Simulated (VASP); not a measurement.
**CaSe: single point with PBE**

The system is CaSe.

```
Ca Se
1.0
     0.00000    2.97900    2.97900
     2.97900    0.00000    2.97900
     2.97900    2.97900    0.00000
Ca Se
1 1
Direct
  0.00000 0.00000 0.00000
  0.50000 0.50000 0.50000
```

```yaml
Program: VASP 6.6.1
Task: single point
Functional: PBE
Potentials_or_basis: VASP PAW PBE potentials, release 64 (Ca_sv, Se)
Cutoff: 500 eV
k_mesh: 8 × 8 × 8
Occupations: gaussian, width 0.02 eV
Spin: no spin polarisation
```

```json
{
 "Pressure": "0.2 GPa",
 "Band gap on the k mesh": "2.07 eV (least direct gap 2.99 eV)"
}
```

Levels at points of the mesh, in eV from the valence-band top:
```csv
k point,band 4,band 5,band 6,band 7,band 8,band 9,band 10,band 11,band 12,band 13
"(0.00, 0.00, 0.00)",-20.81,-11.72,0.00,0.00,0.00,3.23,3.71,3.71,3.71,4.26
"(0.50, 0.00, 0.00)",-20.81,-11.07,-3.20,-1.15,-1.15,4.48,5.42,5.45,5.45,7.39
"(0.50, 0.50, 0.00)",-20.84,-11.17,-2.46,-0.91,-0.91,2.07,4.96,5.00,5.93,5.97
```

It took 29 s on 1 thread of Intel(R) Xeon(R) Platinum 8259CL CPU @ 2.50GHz (Skylake/Cascade Lake), with other jobs on the host, peak memory 0.18 GiB.

A k mesh can miss the band edges.
